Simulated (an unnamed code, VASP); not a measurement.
# P in VASP and in the unnamed code

```xyz
4
Lattice="3.2962 0.0000 0.0000 0.0000 4.4392 0.0000 0.0000 0.0000 30.3367" Properties=species:S:1:pos:R:3 pbc="T T T"
P     1.6481    4.0729   14.1068
P     0.0000    2.5858   14.1068
P     1.6481    0.3663   16.2299
P     0.0000    1.8533   16.2299
```

Alike in both runs: functional PBE; dispersion D3(BJ); k mesh 10 × 8 × 1; occupations gaussian, width 0.02 eV; no spin polarisation.

The unnamed code relaxed the structure, and its values are those at the end. VASP's run is a single point on that final structure, the one shown.

|  | VASP | unnamed code |
| --- | --- | --- |
| version | VASP 6.6.1 | unnamed code |
| potentials or method | VASP PAW PBE potentials, release 64 (P), cutoff 520 eV | scalar-relativistic, plane waves, PAW |
| valence electrons in the cell | 20 | 20 |

```tsv
	VASP	unnamed code	unnamed code less VASP
gap on the k mesh at the Fermi level (eV)	0.75	0.73	-0.017
least direct gap on the mesh (eV)	0.75	0.73	-0.017
rms of the force components (eV/Å)	0.030	0.000	-0.0300
```

Time and hardware:

- unnamed code: 155 s of wall time on 1 thread of an Arm Neoverse V1, started by `dft run input.yaml --threads 1 --pin off --max-ram 3072MiB --backend cpu --events-out ev --progress --plain --runs-dir out`.

Each time is that of a single run on a host shared with other jobs, which can slow it. The unnamed code's time covers its whole relaxation, of 10 steps. The unnamed code was a development build.
